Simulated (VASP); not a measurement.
**Re2Au: single point with PBE**

The system is Re2Au.

```
CELL_PARAMETERS angstrom
2.97335 0.00000 0.00000
-1.48668 2.57500 0.00000
0.00000 0.00000 11.56513
ATOMIC_POSITIONS crystal
Re 0.33333 0.66667 0.62750
Re 0.66667 0.33333 0.12750
Re 0.33333 0.66667 0.87250
Re 0.66667 0.33333 0.37250
Au 0.33333 0.66667 0.25000
Au 0.66667 0.33333 0.75000
```

```
Program                : VASP 6.6.1
Task                   : single point
Functional             : PBE
Potentials or basis    : VASP PAW PBE potentials, release 64 (Re, Au)
Cutoff                 : 520 eV
k mesh                 : 6 × 6 × 2
Occupations            : gaussian, width 0.1 eV
Spin                   : no spin polarisation
Dipole correction      : no
Further INCAR settings : ALGO = Fast; EDIFF = 1e-06; NBANDS = 34
```

```json
{"Pressure": "145.2 GPa", "Largest force": "18.855 eV/Å", "Band gap on the k mesh": "zero (bands 25 and 26 overlap by 2.12 eV)"}
```

Forces on the atoms (eV/Å):
```
Re    0.000   0.000 -18.855
Re    0.000   0.000 -18.855
Re    0.000   0.000  18.855
Re    0.000   0.000  18.855
Au    0.000   0.000   0.000
Au    0.000   0.000   0.000
```

Stress tensor (GPa, compression positive):
```
139.59   0.00   0.00
  0.00 139.59   0.00
  0.00   0.00 156.47
```

Levels at points of the mesh, in eV from the Fermi level:
```
           k point  band 23  band 24  band 25  band 26  band 27  band 28  band 29  band 30
(0.00, 0.00, 0.00)    -0.74    -0.56    -0.35    -0.35     2.25     2.26     2.79     2.79
(0.50, 0.00, 0.00)    -0.10     0.46     0.49     1.20     1.72     1.82     2.24     2.26
(0.00, 0.00, 0.50)    -0.56    -0.56    -0.56    -0.56     2.53     2.53     2.53     2.59
(0.50, 0.00, 0.50)    -0.43    -0.43     1.56     1.56     1.58     1.58     2.24     2.25
```

Run time: 2.5 min on 1 thread of Oxide Virtual Turin-like Processor, on a shared host, peak memory 0.19 GiB.

Caveat: the k points lie up to 0.41 Å⁻¹ apart, too coarse for converged energies and pressures of a metal; spin-orbit coupling is left out, which moves the levels of the heavy elements; forces of over 1 eV/Å act on the atoms, so gaps and moduli don't describe the material at rest.
